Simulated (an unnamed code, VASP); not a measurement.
N in VASP and in the unnamed code

```
CELL_PARAMETERS angstrom
4.36711 0.00000 0.00000
-2.18355 3.78202 0.00000
0.00000 0.00000 7.71876
ATOMIC_POSITIONS crystal
N 0.33333 0.66667 0.32126
N 0.33333 0.66667 0.17874
N 0.66667 0.33333 0.82126
N 0.66667 0.33333 0.67874
```

Change from the starting cell: strain along c alone, the other axes held, atoms relaxed: +4.0 %.

Alike in both runs: functional PBEsol; k mesh 6 × 6 × 4; occupations gaussian, width 0.02 eV; no spin polarisation.

The unnamed code relaxed the structure, and its values are those at the end. VASP's run is a single point on that final structure, the one shown.

|  | VASP | unnamed code |
| --- | --- | --- |
| version | VASP 6.6.1 | unnamed code |
| potentials or method | VASP PAW PBE potentials, release 64 (N) | scalar-relativistic, plane waves, PAW |
| plane-wave cutoff (eV) | 520 | 420 |
| valence electrons in the cell | 20 | 20 |

|  | VASP | unnamed code | unnamed code less VASP |
| --- | --- | --- | --- |
| gap on the k mesh at the Fermi level (eV) | 7.47 | 7.52 | +0.045 |
| least direct gap on the mesh (eV) | 7.60 | 7.64 | +0.045 |
| pressure (GPa) | 1.6 | 0.0 | -1.55 |
| rms of the force components (eV/Å) | 1.079 | 0.000 | -1.0791 |

VASP's potentials were made for PBE, not for PBEsol. The unnamed code's warnings: stress scf threshold loose.

Noted on VASP's run: the standard files for N, O and F lose accuracy on very short bonds.

How long it took:

- unnamed code: 7.2 s of wall time on 1 thread of an Arm Neoverse V1, started by `dft run input.yaml --threads 1 --pin off --max-ram 2560MiB --backend cpu --events-out ev --progress --plain --runs-dir out`.

Each run was timed once on a host shared with other jobs, which can slow it. The unnamed code's time covers its whole relaxation, of 4 steps. The unnamed code was a development build. These times show the scale of the cost.
